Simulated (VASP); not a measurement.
# Ag (Im-3m) in VASP: relaxation of cell and atoms with LDA

Aim: the relaxation of cell and atoms of Ag with LDA.

All numbers are computed with VASP 6.6.1; they aren't measurements. Logs are shortened: lines on timing, memory, paths and dates and some standing lists are left out, and cuts for length are marked.

### Step 1. The cell of the first run

It takes space group Im-3m (No. 229, cubic). The conventional cell has a = 3.246 Å, b = 3.246 Å, c = 3.246 Å, α = 90.00°, β = 90.00°, γ = 90.00°. Within 3.7 Å of Ag (site symmetry m-3m) lie 14 Ag at 2.81 to 3.25 Å.

This isn't the form of Ag at room conditions, which is fcc.

### Step 2. Relaxation of cell and atoms, LDA

INCAR reads:

```
ALGO = Normal
EDIFF = 1E-7
EDIFFG = -0.002
ENCUT = 500
GGA_COMPAT = False
IBRION = 2
ISIF = 3
ISMEAR = 0
LASPH = True
LCHARG = False
LREAL = False
LWAVE = False
NELM = 120
NELMIN = 4
NSW = 100
PREC = Accurate
SIGMA = 0.1
```

KPOINTS reads:

```
k-points
0
Gamma
  18 18 18
```

POSCAR reads:

```
Ag
1.0
   -1.6229757833      1.6229757833      1.6229757833
    1.6229757833     -1.6229757833      1.6229757833
    1.6229757833      1.6229757833     -1.6229757833
Ag
1
Direct
    0.0000000000      0.0000000000      0.0000000000
```

Potentials or basis: VASP PAW LDA potentials, release 64 (Ag).

Started as:

```console
> cat potpaw_LDA.64/Ag/POTCAR > POTCAR
> mpirun -np 1 vasp_std > vasp.out
```

OUTCAR:

```text
EDIFF = 1E-7
   EDIFFG = -0.002
   ENCUT = 500
   IBRION = 2
   ISIF = 3
   ISMEAR = 0
   LASPH = True
   LREAL = False
   NELM = 120
   NELMIN = 4
   NSW = 100
   PREC = Accurate

 ion  position               nearest neighbor table
   1  0.000  0.000  0.000-

  LATTYP: Found a body centered cubic cell.
 ALAT       =     3.2459515666

  Lattice vectors:

 A1 = (  -1.6229757833,   1.6229757833,   1.6229757833)
 A2 = (   1.6229757833,  -1.6229757833,   1.6229757833)
 A3 = (   1.6229757833,   1.6229757833,  -1.6229757833)

Analysis of symmetry for initial positions (statically):
=====================================================================
 Subroutine PRICEL returns:
 Original cell was already a primitive cell.

 Routine SETGRP: Setting up the symmetry group for a
 body centered cubic supercell.

 Subroutine GETGRP returns: Found 48 space group operations
 (whereof 48 operations were pure point group operations)
 out of a pool of 48 trial point group operations.

The static configuration has the point symmetry O_h .

Analysis of symmetry for dynamics (positions and initial velocities):
=====================================================================
 Subroutine PRICEL returns:
 Original cell was already a primitive cell.

 Routine SETGRP: Setting up the symmetry group for a
 body centered cubic supercell.

 Subroutine GETGRP returns: Found 48 space group operations
 (whereof 48 operations were pure point group operations)
 out of a pool of 48 trial point group operations.

The dynamic configuration has the point symmetry O_h .

 Subroutine INISYM returns: Found 48 space group operations
 (whereof 48 operations are pure point group operations),
 and found     1 'primitive' translations

----------------------------------------------------------------------------------------

                                     Primitive cell

  volume of cell :      17.1000

  direct lattice vectors                    reciprocal lattice vectors
    -1.622975783  1.622975783  1.622975783     0.000000000  0.308076069  0.308076069
     1.622975783 -1.622975783  1.622975783     0.308076069  0.000000000  0.308076069
     1.622975783  1.622975783 -1.622975783     0.308076069  0.308076069  0.000000000

  length of vectors
     2.811076516  2.811076516  2.811076516     0.435685356  0.435685356  0.435685356

  position of ions in fractional coordinates (direct lattice)
     0.000000000  0.000000000  0.000000000

  ion indices of the primitive-cell ions
   primitive index   ion index
                 1           1
[... 91 lines left out ...]
     AMIX     =   0.40;   BMIX     =  1.00
     AMIX_MAG =   1.60;   BMIX_MAG =  1.00
  volume/ion in A,a.u.               =      17.10       115.40
  Fermi-wavevector in a.u.,A,eV,Ry     =   1.413211  2.670582 27.173086  1.997165
  Thomas-Fermi vector in A             =   2.534880
   LORBIT       =      0    0 simple, 1 ext, 2 COOP (PROOUT), +10 PAW based schemes
   GGA     = CA    functional components
   LHFCALC =     F    Hartree Fock is set to
   AEXX    =    0.0000 exact exchange contribution
   IVDW    =     0    specifies the selected vdW correction
   LEPSILON=     F    determine dielectric tensor
   LRPA    =     F    only Hartree local field effects (RPA)
 conjugate gradient relaxation of ions
 non-spin polarized calculation
 Gauss-broadening in eV      SIGMA  =   0.10
  energy-cutoff  :      500.00
  volume of cell :       17.10
 maximum number of plane-waves:       466
 NGX is ok and might be reduce to    24

--------------------------------------- Ionic step        1  -------------------------------------------

 number of electron      11.0000000 magnetization

 Free energy of the ion-electron system (eV)
  ---------------------------------------------------
  ext. energy  EPLUGINS =         0.00000000
  ---------------------------------------------------
  free energy    TOTEN  =        -3.71696268 eV

  energy without entropy =       -3.71396597  energy(sigma->0) =       -3.71546433

------------------------ aborting loop because EDIFF is reached ----------------------------------------

  FORCE on cell =-STRESS in cart. coord.  units (eV):
  Direction    XX          YY          ZZ          XY          YZ          ZX
  --------------------------------------------------------------------------------------
  -------------------------------------------------------------------------------------
  Total       -0.6972650     -0.6972650     -0.6972650      0.0000000      0.0000000     -0.0000000
  in kB      -65.3299561    -65.3299561    -65.3299561      0.0000000      0.0000000     -0.0000000
  external PRESSURE =     -65.3299561 kB  Pullay stress =       0.0000000 kB
[... 162 lines left out ...]
--------------------------------------- Ionic step        6  -------------------------------------------

 number of electron      11.0000000 magnetization

 Free energy of the ion-electron system (eV)
  ---------------------------------------------------
  ext. energy  EPLUGINS =         0.00000000
  ---------------------------------------------------
  free energy    TOTEN  =        -3.73815688 eV

  energy without entropy =       -3.73513596  energy(sigma->0) =       -3.73664642

 E-fermi :   8.9760     XC(G=0): -12.9140

 val. band max:        8.9433589034   @ k =  -0.3889   0.4444   0.1111
 cond. band min:       9.0098224002   @ k =   0.2778   0.1667   0.0556
 fundamental gap:      0.0664634968
 Fermi energy:         8.9759535869

 k-point     1 :       0.0000    0.0000    0.0000
  band No.  band energies     occupation
      1       0.7149      2.00000
      2       3.8392      2.00000
      3       3.8392      2.00000
      4       3.8392      2.00000
      5       5.3318      2.00000
      6       5.3318      2.00000
      7      27.1089      0.00000
      8      27.1089      0.00000
      9      27.1089      0.00000
[... 265 lines left out ...]
 k-point    24 :       0.3889    0.1111    0.0000
  band No.  band energies     occupation
      1       2.4027      2.00000
      2       3.0629      2.00000
      3       5.1196      2.00000
      4       5.2589      2.00000
      5       5.9342      2.00000
      6       9.0470      0.31488
      7      14.3388      0.00000
      8      21.3138      0.00000
      9      23.4520      0.00000

 [... further k-points ...]

------------------------ aborting loop because EDIFF is reached ----------------------------------------

  FORCE on cell =-STRESS in cart. coord.  units (eV):
  Direction    XX          YY          ZZ          XY          YZ          ZX
  --------------------------------------------------------------------------------------
  -------------------------------------------------------------------------------------
  Total       -0.0008049     -0.0008049     -0.0008049      0.0000000      0.0000000     -0.0000000
  in kB       -0.0799514     -0.0799514     -0.0799514      0.0000000      0.0000000     -0.0000000
  external PRESSURE =      -0.0799514 kB  Pullay stress =       0.0000000 kB
[... 16 lines left out ...]
  FREE ENERGIE OF THE ION-ELECTRON SYSTEM (eV)
  ---------------------------------------------------
  free  energy   TOTEN  =        -3.7381568846 eV

  energy  without entropy=       -3.7351359620  energy(sigma->0) =       -3.73664642

 reached required accuracy - stopping structural energy minimisation
```

CONTCAR:

```text
Ag
   1.00000000000000
    -1.5916627687981459    1.5916627687981459    1.5916627687981459
     1.5916627687981459   -1.5916627687981459    1.5916627687981459
     1.5916627687981459    1.5916627687981459   -1.5916627687981459
  Ag
     1
Direct
     0.0000000000000000    1.0000000000000000    1.0000000000000000

  0.00000000E+00  0.00000000E+00  0.00000000E+00
```

Run time: 71 s. Hardware: 1 thread of Intel Xeon (Emerald Rapids), shared host; peak memory 0.16 GiB.

Results:

```yaml
Free_energy: -3.7382 eV
Relaxed_volume: 16.13 Å³/atom
Relaxed_cell: a = 2.757 Å, b = 2.757 Å, c = 2.757 Å, α = 109.47°, β = 109.47°, γ = 109.47°
Space_group_after_relaxing_to_0.1_Å: Im-3m (No. 229)
Energy_gained_by_relaxing: 21.2 meV/atom
Ionic_steps: 6
Pressure_after_relaxing: 0.0 GPa
Band_gap_on_the_k_mesh: zero (an odd number of electrons rules out a gap without spin polarisation)
```

The path:
```
step  energy change (eV)  largest force (eV/Å)  pressure (GPa)  volume (Å³)
   1              0.0000                0.0000           -6.53        17.10
   2             -0.0074                0.0000            6.65        15.43
   3             -0.0212                0.0000           -0.04        16.13
   4             -0.0212                0.0000            0.11        16.11
   5             -0.0212                0.0000           -0.06        16.14
   6             -0.0212                0.0000           -0.01        16.13
```

Final structure:
```
Ag
1.0
    -1.59166    1.59166    1.59166
     1.59166   -1.59166    1.59166
     1.59166    1.59166   -1.59166
Ag
1
Direct
  0.00000 0.00000 0.00000
```

The gap in the log of VASP goes by the Fermi energy; the results here count the filled bands.